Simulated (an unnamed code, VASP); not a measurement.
# Two plane-wave programs on Tl

The input POSCAR:

```
Tl
1.0
   -1.9058531986      1.9058531986      1.9058531986
    1.9058531986     -1.9058531986      1.9058531986
    1.9058531986      1.9058531986     -1.9058531986
Tl
1
Direct
    0.0000000000      0.0000000000      0.0000000000
```

INCAR.step1

```
SYSTEM = Tl
ALGO = Normal ; EDIFF = 1E-4
ENCUT = 520 ; GGA = PE
ISMEAR = -1 ; LASPH = .TRUE.
LCHARG = .FALSE. ; LREAL = .FALSE.
LWAVE = .TRUE. ; NBANDS = 12
NELM = 80 ; PREC = Accurate
SIGMA = 0.1
```

File INCAR.step2:

```
SYSTEM = Tl
ALGO = Normal ; EDIFF = 1E-6
ENCUT = 520 ; ISIF = 2
ISMEAR = -1 ; ISTART = 1
LASPH = .TRUE. ; LCHARG = .FALSE.
LMIXTAU = .TRUE. ; LREAL = .FALSE.
LWAVE = .FALSE. ; METAGGA = R2SCAN
NBANDS = 12 ; NELM = 80
PREC = Accurate ; SIGMA = 0.1
```

KPOINTS

```
k-points
0
G
  13 13 13
  0 0 0
```

Input for the unnamed code:

```yaml
crystal:
  lattice:
    - [-1.9058531986, 1.9058531986, 1.9058531986]
    - [1.9058531986, -1.9058531986, 1.9058531986]
    - [1.9058531986, 1.9058531986, -1.9058531986]
  atoms:
    - { symbol: Tl, position: [0.0, 0.0, 0.0] }
hamiltonian:
  xc: r2scan
  pseudopotentials:
    kind: paw
    paw:
      Tl: "pseudopotentials/Tl.paw"
basis:
  ecutwfc: 500
  fft_grid_basis: typed
kpoints:
  mp_grid: { grid: [13, 13, 13], shift: [0, 0, 0] }
magnetization:
  spin_polarized: false
scf:
  occupations: { method: fermi_dirac, width: 0.1 }
  lower_state_search: "off"
output:
  stress: true
```

Alike in both runs: task single point; functional r2SCAN; k mesh 13 × 13 × 13; occupations fermi-dirac, width 0.1 eV; no spin polarisation.

|  | VASP | unnamed code |
| --- | --- | --- |
| version | VASP 6.6.1 | unnamed code |
| potentials or method | VASP PAW PBE potentials, release 64 (Tl_d) | plane waves (500 eV) with PAW, scalar-relativistic |
| plane-wave cutoff (eV) | 520 | 500 |
| valence electrons in the cell | 13 | 13 |

|  | VASP | unnamed code | unnamed code less VASP |
| --- | --- | --- | --- |
| pressure (GPa) | 3.3 | 3.3 | +0.03 |

VASP's potentials were made for PBE, not for r2SCAN.

Spin-orbit coupling is off throughout.

Cost of the runs:

|  | unnamed code | VASP |
| --- | --- | --- |
| wall time | 4.1 s | not given |
| run on | 1 thread | 1 core |
| processor | Intel Xeon Platinum 8259CL (Skylake/Cascade Lake) | Intel Xeon 8259CL |
| launch command | `dft run input.yaml --threads 1 --pin off --max-ram 3584MiB --backend cpu --events-out ev --progress --plain --runs-dir out` | `mpirun -np 1 vasp_std > vasp.out` |

Each run was timed once on a host shared with other jobs, which can slow it. A time includes anything else that the run computed. The unnamed code was a development build.
